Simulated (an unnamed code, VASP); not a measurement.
MgSe in VASP and in the unnamed code

Contents of POSCAR:

```
MgSe
1.0
    4.0194977123      0.0000000000      0.0000000000
   -2.0097488562      3.4809871293      0.0000000000
    0.0000000000      0.0000000000      6.3194271064
Mg Se
2 2
Direct
    0.0000000000      0.0000000000      0.0000000000
    0.0000000000      0.0000000000      0.5000000000
    0.3333333333      0.6666666667      0.2500000000
    0.6666666667      0.3333333333      0.7500000000
```

The input INCAR.step1:

```
PREC = Accurate
ENCUT = 520
EDIFF = 1E-5
ISMEAR = 0
SIGMA = 0.01
LREAL = F
LASPH = T
NELM = 100
ALGO = Normal
ISIF = 2
LWAVE = T
LCHARG = F
NBANDS = 16
GGA = PE
```

INCAR.step2

```
PREC = Accurate
ENCUT = 520
EDIFF = 1E-6
ISMEAR = 0
SIGMA = 0.01
LREAL = F
LASPH = T
NELM = 100
ALGO = Normal
ISIF = 2
LWAVE = F
LCHARG = F
GGA = PE
LHFCALC = T
HFSCREEN = 0.2079
PRECFOCK = Normal
NBANDS = 16
ISTART = 1
```

The input KPOINTS:

```
regular mesh
0
Gamma
  6 6 4
```

Input for the unnamed code:

```yaml
crystal:
  lattice:
    - [4.0194977123, 0.0, 0.0]
    - [-2.0097488562, 3.4809871293, 0.0]
    - [0.0, 0.0, 6.3194271064]
  atoms:
    - { symbol: Mg, position: [0.0, 0.0, 0.0] }
    - { symbol: Mg, position: [0.0, 0.0, 0.5] }
    - { symbol: Se, position: [0.3333333333, 0.6666666667, 0.25] }
    - { symbol: Se, position: [0.6666666667, 0.3333333333, 0.75] }
kpoints:
  mp_grid: { grid: [6, 6, 4] }
  band_path:
    path:
      - [0.0, 0.0, 0.0]
      - [0.5, 0.0, 0.0]
      - [0.3333333333, 0.3333333333, 0.0]
      - [0.0, 0.0, 0.5]
      - [0.5, 0.0, 0.5]
      - [0.3333333333, 0.3333333333, 0.5]
    npoints: 1
hamiltonian:
  xc: hse06
scf:
  occupations: { method: fixed }
  n_extra_bands: 5
output:
  forces: true
  stress: true
  eigenvalues: true
```

Change from the starting cell: epitaxial_xy strain +4.5%.

Alike in both runs: task single point; functional HSE06; k mesh 6 × 6 × 4; no spin polarisation.

|  | VASP | unnamed code |
| --- | --- | --- |
| version | VASP 6.6.1 | unnamed code |
| potentials or method | VASP PAW PBE potentials, release 64 (Mg, Se) | plane waves, PAW |
| plane-wave cutoff (eV) | 520 | 420 |
| occupations | gaussian, width 0.01 eV | fixed |
| valence electrons in the cell | 16 | 52 |

```tsv
	VASP	unnamed code	unnamed code less VASP
gap on the k mesh at the Fermi level (eV)	2.47	2.50	+0.031
pressure (GPa)	-4.4	-4.2	+0.29
traceless stress, the component that is largest in VASP (GPa)	3.79	3.82	+0.028
```

VASP's potentials hold 16 valence electrons a cell and the unnamed code's 52, so a difference there can come from the potentials and not from the codes. The unnamed code's warnings: stress exchange threshold loose, stress scf threshold loose.
